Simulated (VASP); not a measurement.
# NaF (Fm-3m) in VASP: single point with PBE0

Aim: the single point of NaF with PBE0.

Everything below comes from runs of VASP 6.6.1. Logs are shortened: lines on timing, memory, paths and dates and some standing lists are left out, and cuts for length are marked.

## 1. The cell of the first run

Symmetry: Fm-3m, No. 225, cubic system. Conventional cell: a = 4.629 Å, b = 4.629 Å, c = 4.629 Å, α = 90.00°, β = 90.00°, γ = 90.00°. Na (site symmetry m-3m) has 6 F at 2.31 Å within 3.1 Å. Within 3.1 Å of F (site symmetry m-3m) lie 6 Na at 2.31 Å.

## 2. Single point, PBE0

POSCAR reads:

```
NaF
1.0
    0.0000000000      2.3144067019      2.3144067019
    2.3144067019      0.0000000000      2.3144067019
    2.3144067019      2.3144067019      0.0000000000
Na F
1 1
Direct
    0.0000000000      0.0000000000      0.0000000000
    0.5000000000      0.5000000000      0.5000000000
```

INCAR.step1 reads:

```
  ALGO = Normal
  EDIFF = 1E-5
  ENCUT = 520
  GGA = PE
  GGA_COMPAT = F
  ISIF = 2
  ISMEAR = 0
  LASPH = T
  LCHARG = F
  LREAL = F
  LWAVE = T
  NBANDS = 14
  NELM = 120
  PREC = Accurate
  SIGMA = 0.01
```

INCAR.step2 reads:

```
  AEXX = 0.25
  ALGO = Normal
  EDIFF = 1E-6
  ENCUT = 520
  GGA = PE
  GGA_COMPAT = F
  ISIF = 2
  ISMEAR = 0
  ISTART = 1
  LASPH = T
  LCHARG = F
  LHFCALC = T
  LREAL = F
  LWAVE = F
  NBANDS = 14
  NELM = 120
  PREC = Accurate
  PRECFOCK = Normal
  SIGMA = 0.01
```

KPOINTS reads:

```
k-points
0
Gamma
  6 6 6
```

Potentials or basis: VASP PAW PBE potentials, release 64 (Na_pv, F).

Launch:

```console
$ cat potpaw_PBE.64/Na_pv/POTCAR potpaw_PBE.64/F/POTCAR > POTCAR
$ cp INCAR.step1 INCAR
$ mpirun -np 1 vasp_std > vasp.out
$ cp INCAR.step2 INCAR
$ mpirun -np 1 vasp_std > vasp.out
```

OUTCAR:

```text
AEXX = 0.25
   EDIFF = 1E-6
   ENCUT = 520
   GGA = PE
   ISIF = 2
   ISMEAR = 0
   ISTART = 1
   LASPH = T
   LHFCALC = T
   LREAL = F
   NELM = 120
   PREC = Accurate
   PRECFOCK = Normal

 ion  position               nearest neighbor table
   1  0.000  0.000  0.000-   2 2.31   2 2.31   2 2.31   2 2.31   2 2.31   2 2.31
   2  0.500  0.500  0.500-   1 2.31   1 2.31   1 2.31   1 2.31   1 2.31   1 2.31

  LATTYP: Found a face centered cubic cell.
 ALAT       =     4.6288134038

  Lattice vectors:

 A1 = (   0.0000000000,   2.3144067019,   2.3144067019)
 A2 = (   2.3144067019,   0.0000000000,   2.3144067019)
 A3 = (   2.3144067019,   2.3144067019,   0.0000000000)

Analysis of symmetry for initial positions (statically):
=====================================================================
 Subroutine PRICEL returns:
 Original cell was already a primitive cell.

 Routine SETGRP: Setting up the symmetry group for a
 face centered cubic supercell.

 Subroutine GETGRP returns: Found 48 space group operations
 (whereof 48 operations were pure point group operations)
 out of a pool of 48 trial point group operations.

The static configuration has the point symmetry O_h .

Analysis of symmetry for dynamics (positions and initial velocities):
=====================================================================
 Subroutine PRICEL returns:
 Original cell was already a primitive cell.

 Routine SETGRP: Setting up the symmetry group for a
 face centered cubic supercell.

 Subroutine GETGRP returns: Found 48 space group operations
 (whereof 48 operations were pure point group operations)
 out of a pool of 48 trial point group operations.

The dynamic configuration has the point symmetry O_h .

 Subroutine INISYM returns: Found 48 space group operations
 (whereof 48 operations are pure point group operations),
 and found     1 'primitive' translations

----------------------------------------------------------------------------------------

                                     Primitive cell

  volume of cell :      24.7941

  direct lattice vectors                    reciprocal lattice vectors
     0.000000000  2.314406702  2.314406702    -0.216038089  0.216038089  0.216038089
     2.314406702  0.000000000  2.314406702     0.216038089 -0.216038089  0.216038089
     2.314406702  2.314406702  0.000000000     0.216038089  0.216038089 -0.216038089

  length of vectors
     3.273065347  3.273065347  3.273065347     0.374188946  0.374188946  0.374188946

  position of ions in fractional coordinates (direct lattice)
     0.000000000  0.000000000  0.000000000
     0.500000000  0.500000000  0.500000000

  ion indices of the primitive-cell ions
   primitive index   ion index
                 1           1
                 2           2

----------------------------------------------------------------------------------------

 KPOINTS: k-points

Automatic generation of k-mesh.
 Grid dimensions read from file:
 generate k-points for:    6    6    6

 Generating k-lattice:

  Cartesian coordinates                     Fractional coordinates (reciprocal lattice)
    -0.036006348  0.036006348  0.036006348     0.166666667  0.000000000  0.000000000
     0.036006348 -0.036006348  0.036006348     0.000000000  0.166666667  0.000000000
     0.036006348  0.036006348 -0.036006348     0.000000000  0.000000000  0.166666667

  Length of vectors
     0.062364824  0.062364824  0.062364824

  Shift w.r.t. Gamma in fractional coordinates (k-lattice)
     0.000000000  0.000000000  0.000000000

 Subroutine IBZKPT returns following result:
 ===========================================

 Found     16 irreducible k-points:

 Following reciprocal coordinates:
            Coordinates               Weight
  0.000000  0.000000  0.000000      1.000000
  0.166667  0.000000  0.000000      8.000000
  0.333333  0.000000  0.000000      8.000000
  0.500000  0.000000  0.000000      4.000000
  0.166667  0.166667  0.000000      6.000000
  0.333333  0.166667  0.000000     24.000000
[... 8 lines left out ...]
 -0.333333  0.333333  0.166667     24.000000
 -0.333333  0.500000  0.166667     12.000000
   k-points           NKPTS =     16   k-points in BZ     NKDIM =    216   number of bands    NBANDS=     14
   number of dos      NEDOS =    301   number of ions     NIONS =      2
   total plane-waves  NPLWV =  13824
   dimension x,y,z NGX =    24 NGY =   24 NGZ =   24
   dimension x,y,z NGXF=    48 NGYF=   48 NGZF=   48
   ions per type =               1   1
   NGX,Y,Z   is equivalent  to a cutoff of  12.19, 12.19, 12.19 a.u.
   NGXF,Y,Z  is equivalent  to a cutoff of  24.38, 24.38, 24.38 a.u.
 SYSTEM =  unknown system
   PREC   = accura    normal or accurate (medium, high low for compatibility)
   ISTART =      1    job   : 0-new  1-cont  2-samecut
   ICHARG =      0    charge: 1-file 2-atom 10-const
   ISPIN  =      1    spin polarized calculation?
   LNONCOLLINEAR =      F non collinear calculations
   LSORBIT =      F    spin-orbit coupling
   LASPH  =      T    aspherical Exc in radial PAW
   ENCUT  =  520.0 eV  38.22 Ry    6.18 a.u.   6.09  6.09  6.09*2*pi/ulx,y,z
   NELM   =    120;   NELMIN=  2; NELMDL=  0     # of ELM steps
   EDIFF  = 0.1E-05   stopping-criterion for ELM
   LREAL  =      F    real-space projection
   EDIFFG = 0.1E-04   stopping-criterion for IOM
   NSW    =      0    number of steps for IOM
   IBRION =     -1    ionic relax: 0-MD 1-quasi-New 2-CG
   NFREE  =      0    steps in history (QN), initial steepest desc. (CG)
   ISIF   =      2    stress and relaxation
   ISYM   =      3    0-nonsym 1-usesym 2-fastsym
   POTIM  = 0.5000    time-step for ionic-motion
   TEBEG  =    0.0;   TEEND  =   0.0 temperature during run
   PSTRESS=    0.0 pullay stress
   NELECT =      14.0000    total number of electrons
   NUPDOWN=      -1.0000    fix difference up-down
   EMIN   =  10.00;   EMAX   =-10.00  energy-range for DOS
   EFERMI =   0.00;   METHOD = LEGACY
   ISMEAR =     0;   SIGMA  =   0.01  broadening in eV -4-tet -1-fermi 0-gaus
   EFERMI_NEDOS =   21; number of points for ismear=-14 and -15
   IALGO  =     38    algorithm
   IMIX   =      1    mixing-type and parameters
     AMIX     =   0.40;   BMIX     =  1.00
     AMIX_MAG =   1.60;   BMIX_MAG =  1.00
  volume/ion in A,a.u.               =      12.40        83.66
  Fermi-wavevector in a.u.,A,eV,Ry     =   1.353114  2.557015 24.911158  1.830918
  Thomas-Fermi vector in A             =   2.480397
   LORBIT       =      0    0 simple, 1 ext, 2 COOP (PROOUT), +10 PAW based schemes
   GGA     = PE    functional components
   LHFCALC =     T    Hartree Fock is set to
   PRECFOCK=normal    Normal, Fast or Accurate (Low or Medium for compatibility)
   ENCUT4O =  -1.0   cutoff for four orbital integrals eV
   NKREDX  =     1    reduce k-point grid by
   NKREDY  =     1    reduce k-point grid by
   NKREDZ  =     1    reduce k-point grid by
   AEXX    =    0.2500 exact exchange contribution
   HFSCREEN=    0.0000 screening length (either q_TF or 0.3 A-1)
   HFSCREENC=   0.0000 screening length for correlation (either q_TF or 0.3 A-1)
   ENCUTFOCK=  -1.0 apply spherical cutoff to Coloumb kernel
   IVDW    =     0    specifies the selected vdW correction
   LEPSILON=     F    determine dielectric tensor
   LRPA    =     F    only Hartree local field effects (RPA)
 non-spin polarized calculation
 Gauss-broadening in eV      SIGMA  =   0.01
  energy-cutoff  :      520.00
  volume of cell :       24.79
 maximum number of plane-waves:       692
  NGX = 20; NGY = 20; NGZ = 20

 number of electron      13.9999983 magnetization

 Free energy of the ion-electron system (eV)
  ---------------------------------------------------
  ext. energy  EPLUGINS =         0.00000000
  ---------------------------------------------------
  free energy    TOTEN  =       -10.84055499 eV

  energy without entropy =      -10.84055499  energy(sigma->0) =      -10.84055499

 E-fermi :  -4.1125     XC(G=0):  -7.1363

 val. band max:       -4.1698773394   @ k =   0.0000   0.0000   0.0000
 cond. band min:       5.0756588197   @ k =   0.0000   0.0000   0.0000
 fundamental gap:      9.2455361591
 Fermi energy:        -4.1124653641

 k-point     1 :       0.0000    0.0000    0.0000
  band No.  band energies     occupation
      1     -24.9101      2.00000
      2     -24.5292      2.00000
      3     -24.5292      2.00000
      4     -24.5292      2.00000
      5      -4.1699      2.00000
      6      -4.1699      2.00000
      7      -4.1699      2.00000
      8       5.0757      0.00000
      9      18.0044      0.00000
     10      18.0044      0.00000
     11      18.0044      0.00000
     12      20.5834      0.00000
     13      23.2747      0.00000
     14      23.2747      0.00000

 k-point     2 :       0.1667    0.0000    0.0000
  band No.  band energies     occupation
      1     -25.1514      2.00000
      2     -24.5319      2.00000
      3     -24.5319      2.00000
      4     -24.2498      2.00000
      5      -4.6539      2.00000
      6      -4.2396      2.00000
      7      -4.2396      2.00000
      8       6.0180      0.00000
      9      15.4297      0.00000
     10      18.4312      0.00000
     11      18.4312      0.00000
     12      22.4039      0.00000
     13      22.4039      0.00000
     14      23.2599      0.00000
[... 207 lines left out ...]
      1     -25.2139      2.00000
      2     -24.6013      2.00000
      3     -24.5787      2.00000
      4     -24.0238      2.00000
      5      -5.3514      2.00000
      6      -4.9368      2.00000
      7      -4.6096      2.00000
      8      11.3082      0.00000
      9      11.8766      0.00000
     10      15.2394      0.00000
     11      17.1843      0.00000
     12      21.8205      0.00000
     13      22.5772      0.00000
     14      27.4190      0.00000

 k-point    16 :      -0.3333    0.5000    0.1667
  band No.  band energies     occupation
      1     -25.0190      2.00000
      2     -24.6424      2.00000
      3     -24.6009      2.00000
      4     -24.1828      2.00000
      5      -5.3056      2.00000
      6      -4.8563      2.00000
      7      -4.7315      2.00000
      8      12.1279      0.00000
      9      12.1520      0.00000
     10      13.6659      0.00000
     11      16.9159      0.00000
     12      20.6989      0.00000
     13      25.3186      0.00000
     14      25.4608      0.00000

------------------------ aborting loop because EDIFF is reached ----------------------------------------

  FORCE on cell =-STRESS in cart. coord.  units (eV):
  Direction    XX          YY          ZZ          XY          YZ          ZX
  --------------------------------------------------------------------------------------
  -------------------------------------------------------------------------------------
  Total        0.0534891      0.0534891      0.0534891      0.0000000     -0.0000000     -0.0000000
  in kB        3.4564239      3.4564239      3.4564239      0.0000000     -0.0000000     -0.0000000
  external PRESSURE =       3.4564239 kB  Pullay stress =       0.0000000 kB

 VOLUME and BASIS-vectors are now :
 -----------------------------------------------------------------------------
  energy-cutoff  :      520.00
  volume of cell :       24.79
      direct lattice vectors                 reciprocal lattice vectors
     0.000000000  2.314406702  2.314406702    -0.216038089  0.216038089  0.216038089
     2.314406702  0.000000000  2.314406702     0.216038089 -0.216038089  0.216038089
     2.314406702  2.314406702  0.000000000     0.216038089  0.216038089 -0.216038089

 POSITION                                       TOTAL-FORCE (eV/Angst)
 -----------------------------------------------------------------------------------
      0.00000      0.00000      0.00000        -0.000000      0.000000     -0.000000
      2.31441      2.31441      2.31441         0.000000     -0.000000      0.000000
 -----------------------------------------------------------------------------------
    total drift:                                0.000000      0.000000      0.000000

  FREE ENERGIE OF THE ION-ELECTRON SYSTEM (eV)
  ---------------------------------------------------
  free  energy   TOTEN  =       -10.8405549889 eV

  energy  without entropy=      -10.8405549889  energy(sigma->0) =      -10.84055499
```

Run time: 15 min. Hardware: 1 thread of Intel Xeon 8259CL, shared host; peak memory 0.15 GiB.

Results:

- Free energy: -10.8406 eV
- Pressure: 0.3 GPa
- Band gap on the k mesh: 9.25 eV

Levels at points of the mesh, in eV from the valence-band top:
```csv
k point,band 4,band 5,band 6,band 7,band 8,band 9,band 10,band 11
"(0.00, 0.00, 0.00)",-20.36,0.00,0.00,0.00,9.25,22.17,22.17,22.17
"(0.50, 0.00, 0.00)",-19.63,-1.64,-0.27,-0.27,13.79,15.66,23.39,23.39
"(0.50, 0.50, 0.00)",-20.41,-1.34,-0.44,-0.44,16.27,16.32,16.81,23.22
```

Caveat: the PAW data sets were made with another functional, which shifts forces and pressure a little.
